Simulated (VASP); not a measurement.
Input of a VASP 6.6.1 run:

File INCAR:

```
SYSTEM = Sb
PREC = Accurate
ENCUT = 500
EDIFF = 1E-6
ISMEAR = -1
SIGMA = 0.02
LREAL = .False.
LASPH = .True.
NELM = 120
ALGO = Normal
ISIF = 2
LWAVE = .False.
LCHARG = .False.
GGA = CA
NBANDS = 8
GGA_COMPAT = .False.
```

File KPOINTS:

```
regular mesh
0
Gamma
  15 15 15
  0 0 0
```

File POSCAR:

```
Sb
1.0
    0.0000000000      2.3478799566      2.4186673720
    2.3478799566      0.0000000000      2.4186673720
    2.3478799566      2.3478799566      0.0000000000
Sb
1
Direct
    0.0000000000      0.0000000000      0.0000000000
```

Potentials or basis: VASP PAW LDA potentials, release 64 (Sb).

The run is started by

```console
$ cat potpaw_LDA.64/Sb/POTCAR > POTCAR
$ mpirun -np 1 vasp_std > vasp.out
```

Task: Estimate the band gap on the k mesh.

Result: Zero (an odd number of electrons rules out a gap without spin polarisation).

Task: What does it give for the pressure?

Result: -2.2 GPa.

Stress tensor (GPa, compression positive):
```
-2.36  0.00  0.00
 0.00 -2.36  0.00
 0.00  0.00 -2.02
```

Caveat: spin-orbit coupling is left out, which moves the levels of the heavy elements; an odd number of electrons without spin polarisation forces a metal; a magnetic or distorted state may lie lower.

Run time: the LDA single point behind this took 63 s of wall time on one MPI rank of Intel Xeon 8481C. The host was shared with other jobs.
